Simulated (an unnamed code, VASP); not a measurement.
## One calculation of WF, two programs

```
CELL_PARAMETERS angstrom
1.33801 0.77250 4.96611
-1.33801 0.77250 4.96611
0.00000 -1.54499 4.96611
ATOMIC_POSITIONS crystal
W 0.81412 0.81412 0.81412
F 0.93712 0.93712 0.93712
```

Alike in both runs: task single point; functional PBE; k mesh 11 × 11 × 11; occupations fermi-dirac, width 0.05 eV; no spin polarisation.

|  | VASP | unnamed code |
| --- | --- | --- |
| version | VASP 6.6.1 | unnamed code |
| potentials or method | VASP PAW PBE potentials, release 64 (W_sv, F) | unnamed-code PAW soft_1 |
| plane-wave cutoff (eV) | 600 | 420 |
| valence electrons in the cell | 21 | 21 |

```tsv
	VASP	unnamed code	unnamed code less VASP
gap on the k mesh at the Fermi level (eV)	none	none	-
pressure (GPa)	13.6	12.0	-1.61
traceless stress, the component that is largest in VASP (GPa)	3.69	0.98	-2.716
rms of the force components (eV/Å)	1.010	0.724	-0.2863
```

Atom by atom the forces differ by 0.286 eV/Å (rms over components). A gap of «none» marks a metal or a gap that the smearing closes. The functional is the same, so the differences come from potentials, cutoffs and numerics.

Spin-orbit coupling is off throughout.

Run times:

- unnamed code: 7.1 s of wall time on 1 thread of an Intel Xeon at 2.3 GHz, started by `dft run input.yaml --threads 1 --pin off --max-ram 3584MiB --backend cpu --events-out ev --progress --plain --runs-dir out`.

Each time is that of a single run on a shared host, so it is rough. A time includes anything else that the run computed. The unnamed code was a development build. These times show the scale of the cost.
